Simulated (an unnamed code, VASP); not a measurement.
W: VASP beside the unnamed code

```
W
1.0
    -1.58440    1.58440    1.58440
     1.58440   -1.58440    1.58440
     1.58440    1.58440   -1.58440
W
1
Direct
  0.00000 0.00000 0.00000
```

Alike in both runs: functional r2SCAN; k mesh 24 × 24 × 24; occupations fermi-dirac, width 0.1 eV; no spin polarisation.

The unnamed code relaxed the structure, and its values are those at the end. VASP's run is a single point on that final structure, the one shown.

```csv
,VASP,unnamed code
version,VASP 6.6.1,unnamed code
potentials or method,"VASP PAW PBE potentials, release 64 (W_sv)","PAW with the unnamed code's default frozen-core files, scalar-relativistic"
plane-wave cutoff (eV),520,500
valence electrons in the cell,14,14
```

|  | VASP | unnamed code | unnamed code less VASP |
| --- | --- | --- | --- |
| pressure (GPa) | 1.2 | 0.0 | -1.23 |

VASP's potentials were made for PBE, not for r2SCAN.

Spin-orbit coupling is off throughout.

Run times:

|  | VASP | unnamed code |
| --- | --- | --- |
| wall time | not given | 15 s |
| run on | 1 core | 1 thread |
| processor | Intel Xeon 8259CL | Intel Xeon 6975P-C (Granite Rapids) |
| launch command | `mpirun -np 1 vasp_std > vasp.out` | `dft run input.yaml --threads 1 --pin off --max-ram 3072MiB --backend cpu --events-out ev --progress --plain --runs-dir out` |

Each run was timed once on a host shared with other jobs, which can slow it. The unnamed code's time covers its whole relaxation, of 4 steps. The unnamed code was a development build.
